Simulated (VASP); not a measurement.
# Sn (Fd-3m) in VASP: single point with PBEsol

Aim: the single point of Sn with PBEsol.

All numbers are computed with VASP 6.6.1; they aren't measurements. Logs are shortened: lines on timing, memory, paths and dates and some standing lists are left out, and cuts for length are marked.

## Step 1: The cell of the first run

It takes space group Fd-3m (No. 227, cubic). The conventional cell has a = 6.539 Å, b = 6.539 Å, c = 6.539 Å, α = 90.00°, β = 90.00°, γ = 90.00°. Sn (site symmetry -43m) has 4 Sn at 2.83 Å within 3.7 Å.

This isn't the form of Sn at room conditions, which is tetragonal (white tin).

## Step 2: Single point, PBEsol

The input, INCAR:

```
  PREC = Accurate
  ENCUT = 500
  EDIFF = 1E-6
  ISMEAR = 0
  SIGMA = 0.05
  LREAL = F
  LASPH = T
  NELM = 120
  ALGO = Normal
  ISIF = 2
  LWAVE = F
  LCHARG = F
  GGA = PS
  NBANDS = 21
  GGA_COMPAT = F
```

The input, KPOINTS:

```
Automatic mesh
0
Gamma
  7 7 7
```

The input, POSCAR:

```
Sn
1.0
    0.0000000000      3.2696896157      3.2696896157
    3.2696896157      0.0000000000      3.2696896157
    3.2696896157      3.2696896157      0.0000000000
Sn
2
Direct
    0.0000000000      0.0000000000      0.0000000000
    0.2500000000      0.2500000000      0.2500000000
```

Potentials or basis: VASP PAW PBE potentials, release 64 (Sn_d).

Started as:

```bash
cat potpaw_PBE.64/Sn_d/POTCAR > POTCAR
mpirun -np 1 vasp_std > vasp.out
```

OUTCAR:

```text
PREC = Accurate
   ENCUT = 500
   EDIFF = 1E-6
   ISMEAR = 0
   LREAL = F
   LASPH = T
   NELM = 120
   ISIF = 2
   GGA = PS

 ion  position               nearest neighbor table
   1  0.000  0.000  0.000-   2 2.83   2 2.83   2 2.83   2 2.83
   2  0.250  0.250  0.250-   1 2.83   1 2.83   1 2.83   1 2.83

  LATTYP: Found a face centered cubic cell.
 ALAT       =     6.5393792314

  Lattice vectors:

 A1 = (   0.0000000000,   3.2696896157,   3.2696896157)
 A2 = (   3.2696896157,   0.0000000000,   3.2696896157)
 A3 = (   3.2696896157,   3.2696896157,   0.0000000000)

Analysis of symmetry for initial positions (statically):
=====================================================================
 Subroutine PRICEL returns:
 Original cell was already a primitive cell.

 Routine SETGRP: Setting up the symmetry group for a
 face centered cubic supercell.

 Subroutine GETGRP returns: Found 48 space group operations
 (whereof 24 operations were pure point group operations)
 out of a pool of 48 trial point group operations.

The static configuration has the point symmetry T_d .
 The point group associated with its full space group is O_h .

Analysis of symmetry for dynamics (positions and initial velocities):
=====================================================================
 Subroutine PRICEL returns:
 Original cell was already a primitive cell.

 Routine SETGRP: Setting up the symmetry group for a
 face centered cubic supercell.

 Subroutine GETGRP returns: Found 48 space group operations
 (whereof 24 operations were pure point group operations)
 out of a pool of 48 trial point group operations.

The dynamic configuration has the point symmetry T_d .
 The point group associated with its full space group is O_h .

 Subroutine INISYM returns: Found 48 space group operations
 (whereof 24 operations are pure point group operations),
 and found     1 'primitive' translations

----------------------------------------------------------------------------------------

                                     Primitive cell

  volume of cell :      69.9117

  direct lattice vectors                    reciprocal lattice vectors
     0.000000000  3.269689616  3.269689616    -0.152919714  0.152919714  0.152919714
     3.269689616  0.000000000  3.269689616     0.152919714 -0.152919714  0.152919714
     3.269689616  3.269689616  0.000000000     0.152919714  0.152919714 -0.152919714

  length of vectors
     4.624039399  4.624039399  4.624039399     0.264864714  0.264864714  0.264864714

  position of ions in fractional coordinates (direct lattice)
     0.000000000  0.000000000  0.000000000
     0.250000000  0.250000000  0.250000000

  ion indices of the primitive-cell ions
   primitive index   ion index
                 1           1
                 2           2

----------------------------------------------------------------------------------------

 KPOINTS: Automatic mesh

Automatic generation of k-mesh.
 Grid dimensions read from file:
 generate k-points for:    7    7    7

 Generating k-lattice:

  Cartesian coordinates                     Fractional coordinates (reciprocal lattice)
    -0.021845673  0.021845673  0.021845673     0.142857143  0.000000000  0.000000000
     0.021845673 -0.021845673  0.021845673     0.000000000  0.142857143  0.000000000
     0.021845673  0.021845673 -0.021845673     0.000000000  0.000000000  0.142857143

  Length of vectors
     0.037837816  0.037837816  0.037837816

  Shift w.r.t. Gamma in fractional coordinates (k-lattice)
     0.000000000  0.000000000  0.000000000

 Subroutine IBZKPT returns following result:
 ===========================================

 Found     20 irreducible k-points:

 Following reciprocal coordinates:
            Coordinates               Weight
  0.000000  0.000000  0.000000      1.000000
  0.142857  0.000000  0.000000      8.000000
  0.285714  0.000000  0.000000      8.000000
  0.428571  0.000000  0.000000      8.000000
  0.142857  0.142857  0.000000      6.000000
  0.285714  0.142857  0.000000     24.000000
[... 12 lines left out ...]
 -0.428571  0.428571  0.142857     24.000000
 -0.285714  0.428571  0.142857     24.000000
   k-points           NKPTS =     20   k-points in BZ     NKDIM =     20   number of bands    NBANDS=     21
   number of dos      NEDOS =    301   number of ions     NIONS =      2
   total plane-waves  NPLWV =  46656
   dimension x,y,z NGX =    36 NGY =   36 NGZ =   36
   dimension x,y,z NGXF=    72 NGYF=   72 NGZF=   72
   ions per type =               2
   NGX,Y,Z   is equivalent  to a cutoff of  12.94, 12.94, 12.94 a.u.
   NGXF,Y,Z  is equivalent  to a cutoff of  25.89, 25.89, 25.89 a.u.
 SYSTEM =  unknown system
   PREC   = accura    normal or accurate (medium, high low for compatibility)
   ISTART =      0    job   : 0-new  1-cont  2-samecut
   ICHARG =      2    charge: 1-file 2-atom 10-const
   ISPIN  =      1    spin polarized calculation?
   LNONCOLLINEAR =      F non collinear calculations
   LSORBIT =      F    spin-orbit coupling
   LASPH  =      T    aspherical Exc in radial PAW
   ENCUT  =  500.0 eV  36.75 Ry    6.06 a.u.   8.43  8.43  8.43*2*pi/ulx,y,z
   NELM   =    120;   NELMIN=  2; NELMDL= -5     # of ELM steps
   EDIFF  = 0.1E-05   stopping-criterion for ELM
   LREAL  =      F    real-space projection
   EDIFFG = 0.1E-04   stopping-criterion for IOM
   NSW    =      0    number of steps for IOM
   IBRION =     -1    ionic relax: 0-MD 1-quasi-New 2-CG
   NFREE  =      0    steps in history (QN), initial steepest desc. (CG)
   ISIF   =      2    stress and relaxation
   ISYM   =      2    0-nonsym 1-usesym 2-fastsym
   POTIM  = 0.5000    time-step for ionic-motion
   TEBEG  =    0.0;   TEEND  =   0.0 temperature during run
   PSTRESS=    0.0 pullay stress
   NELECT =      28.0000    total number of electrons
   NUPDOWN=      -1.0000    fix difference up-down
   EMIN   =  10.00;   EMAX   =-10.00  energy-range for DOS
   EFERMI =   0.00;   METHOD = LEGACY
   ISMEAR =     0;   SIGMA  =   0.05  broadening in eV -4-tet -1-fermi 0-gaus
   EFERMI_NEDOS =   21; number of points for ismear=-14 and -15
   IALGO  =     38    algorithm
   IMIX   =      4    mixing-type and parameters
     AMIX     =   0.40;   BMIX     =  1.00
     AMIX_MAG =   1.60;   BMIX_MAG =  1.00
  volume/ion in A,a.u.               =      34.96       235.89
  Fermi-wavevector in a.u.,A,eV,Ry     =   1.206732  2.280394 19.812847  1.456203
  Thomas-Fermi vector in A             =   2.342391
   LORBIT       =      0    0 simple, 1 ext, 2 COOP (PROOUT), +10 PAW based schemes
   GGA     = PS    functional components
   LHFCALC =     F    Hartree Fock is set to
   AEXX    =    0.0000 exact exchange contribution
   IVDW    =     0    specifies the selected vdW correction
   LEPSILON=     F    determine dielectric tensor
   LRPA    =     F    only Hartree local field effects (RPA)
 non-spin polarized calculation
 Gauss-broadening in eV      SIGMA  =   0.05
  energy-cutoff  :      500.00
  volume of cell :       69.91
 maximum number of plane-waves:      1807
 NGX is ok and might be reduce to    36

 number of electron      27.9999986 magnetization

 Free energy of the ion-electron system (eV)
  ---------------------------------------------------
  ext. energy  EPLUGINS =         0.00000000
  ---------------------------------------------------
  free energy    TOTEN  =        -8.44795043 eV

  energy without entropy =       -8.44742625  energy(sigma->0) =       -8.44768834

 E-fermi :   5.1553     XC(G=0):  -8.9627

 val. band max:        4.9993018015   @ k =   0.1429   0.0000   0.0000
 cond. band min:       5.1791301409   @ k =   0.4286   0.0000   0.0000
 fundamental gap:      0.1798283394
 Fermi energy:         5.1552844638

 k-point     1 :       0.0000    0.0000    0.0000
  band No.  band energies     occupation
      1     -16.3007      2.00000
      2     -16.3007      2.00000
      3     -16.3007      2.00000
      4     -16.2435      2.00000
      5     -16.2435      2.00000
      6     -15.9502      2.00000
[... 13 lines left out ...]
     20      13.1661      0.00000
     21      13.1661      0.00000

 k-point     2 :       0.1429    0.0000    0.0000
  band No.  band energies     occupation
      1     -16.3130      2.00000
      2     -16.3130      2.00000
      3     -16.2960      2.00000
      4     -16.2259      2.00000
      5     -16.2259      2.00000
      6     -15.9753      2.00000
[... 13 lines left out ...]
     20      12.1992      0.00000
     21      12.1992      0.00000

 k-point     3 :       0.2857    0.0000    0.0000
  band No.  band energies     occupation
      1     -16.3278      2.00000
      2     -16.3278      2.00000
      3     -16.2852      2.00000
      4     -16.2006      2.00000
      5     -16.2006      2.00000
      6     -15.9974      2.00000
[... 13 lines left out ...]
     20      12.2068      0.00000
     21      12.2068      0.00000

 k-point     4 :       0.4286    0.0000    0.0000
  band No.  band energies     occupation
      1     -16.3343      2.00000
      2     -16.3343      2.00000
      3     -16.2761      2.00000
      4     -16.1876      2.00000
      5     -16.1876      2.00000
      6     -16.0072      2.00000
[... 13 lines left out ...]
     20      13.4299      0.00000
     21      13.4299      0.00000

 k-point     5 :       0.1429    0.1429    0.0000
  band No.  band energies     occupation
      1     -16.3111      2.00000
      2     -16.3111      2.00000
      3     -16.3083      2.00000
      4     -16.2283      2.00000
      5     -16.2065      2.00000
      6     -16.0103      2.00000
[... 13 lines left out ...]
     20      11.3250      0.00000
     21      13.3908      0.00000

 k-point     6 :       0.2857    0.1429    0.0000
  band No.  band energies     occupation
      1     -16.3334      2.00000
      2     -16.3241      2.00000
      3     -16.2902      2.00000
      4     -16.2059      2.00000
      5     -16.1760      2.00000
      6     -16.0423      2.00000
[... 13 lines left out ...]
     20      12.4626      0.00000
     21      13.1807      0.00000

 k-point     7 :       0.4286    0.1429    0.0000
  band No.  band energies     occupation
      1     -16.3497      2.00000
      2     -16.3351      2.00000
      3     -16.2638      2.00000
      4     -16.1826      2.00000
      5     -16.1627      2.00000
      6     -16.0503      2.00000
[... 13 lines left out ...]
     20      13.4795      0.00000
     21      14.0215      0.00000
[... 195 lines left out ...]
      1     -16.3608      2.00000
      2     -16.3497      2.00000
      3     -16.2197      2.00000
      4     -16.1887      2.00000
      5     -16.0968      2.00000
      6     -16.0882      2.00000
[... 13 lines left out ...]
     20      14.2011      0.00000
     21      15.2530      0.00000

 k-point    17 :       0.4286    0.2857    0.1429
  band No.  band energies     occupation
      1     -16.3453      2.00000
      2     -16.3435      2.00000
      3     -16.2628      2.00000
      4     -16.1841      2.00000
      5     -16.1434      2.00000
      6     -16.0758      2.00000
[... 13 lines left out ...]
     20      13.3846      0.00000
     21      14.0689      0.00000

 k-point    18 :      -0.4286    0.2857    0.1429
  band No.  band energies     occupation
      1     -16.3633      2.00000
      2     -16.3496      2.00000
      3     -16.2287      2.00000
      4     -16.1591      2.00000
      5     -16.1294      2.00000
      6     -16.0846      2.00000
[... 13 lines left out ...]
     20      13.5257      0.00000
     21      14.2279      0.00000

 k-point    19 :      -0.4286    0.4286    0.1429
  band No.  band energies     occupation
      1     -16.3593      2.00000
      2     -16.3570      2.00000
      3     -16.2212      2.00000
      4     -16.1547      2.00000
      5     -16.1273      2.00000
      6     -16.0737      2.00000
[... 13 lines left out ...]
     20      14.0618      0.00000
     21      15.3422      0.00000

 k-point    20 :      -0.2857    0.4286    0.1429
  band No.  band energies     occupation
      1     -16.3698      2.00000
      2     -16.3579      2.00000
      3     -16.1985      2.00000
      4     -16.1343      2.00000
      5     -16.1173      2.00000
      6     -16.0868      2.00000
[... 13 lines left out ...]
     20      13.8497      0.00000
     21      15.5197      0.00000

------------------------ aborting loop because EDIFF is reached ----------------------------------------

  FORCE on cell =-STRESS in cart. coord.  units (eV):
  Direction    XX          YY          ZZ          XY          YZ          ZX
  --------------------------------------------------------------------------------------
  -------------------------------------------------------------------------------------
  Total       -0.0237019     -0.0237019     -0.0237019      0.0000000      0.0000000      0.0000000
  in kB       -0.5431812     -0.5431812     -0.5431812      0.0000000      0.0000000      0.0000000
  external PRESSURE =      -0.5431812 kB  Pullay stress =       0.0000000 kB

 VOLUME and BASIS-vectors are now :
 -----------------------------------------------------------------------------
  energy-cutoff  :      500.00
  volume of cell :       69.91
      direct lattice vectors                 reciprocal lattice vectors
     0.000000000  3.269689616  3.269689616    -0.152919714  0.152919714  0.152919714
     3.269689616  0.000000000  3.269689616     0.152919714 -0.152919714  0.152919714
     3.269689616  3.269689616  0.000000000     0.152919714  0.152919714 -0.152919714

 POSITION                                       TOTAL-FORCE (eV/Angst)
 -----------------------------------------------------------------------------------
      0.00000      0.00000      0.00000         0.000000     -0.000000     -0.000000
      1.63484      1.63484      1.63484        -0.000000      0.000000      0.000000
 -----------------------------------------------------------------------------------
    total drift:                                0.000000      0.000000      0.000000

  FREE ENERGIE OF THE ION-ELECTRON SYSTEM (eV)
  ---------------------------------------------------
  free  energy   TOTEN  =        -8.4479504263 eV

  energy  without entropy=       -8.4474262503  energy(sigma->0) =       -8.44768834
```

It took 31 s on 1 thread of Intel Xeon (Emerald Rapids), shared host; peak memory 0.2 GiB.

What came out:

```yaml
Free_energy: -8.4480 eV
Pressure: -0.1 GPa
Band_gap_on_the_k_mesh: zero (bands 14 and 15 overlap by 0.16 eV)
```

Levels at points of the mesh, in eV from the Fermi level:
```tsv
k point	band 12	band 13	band 14	band 15	band 16	band 17
(0.00, 0.00, 0.00)	-0.75	0.18	0.18	0.18	2.24	2.24
```

Caveat: the PAW data sets were made with another functional, which shifts forces and pressure a little; spin-orbit coupling is left out, which moves the levels of the heavy elements.

The gap in the log of VASP goes by the Fermi energy; the results here count the filled bands.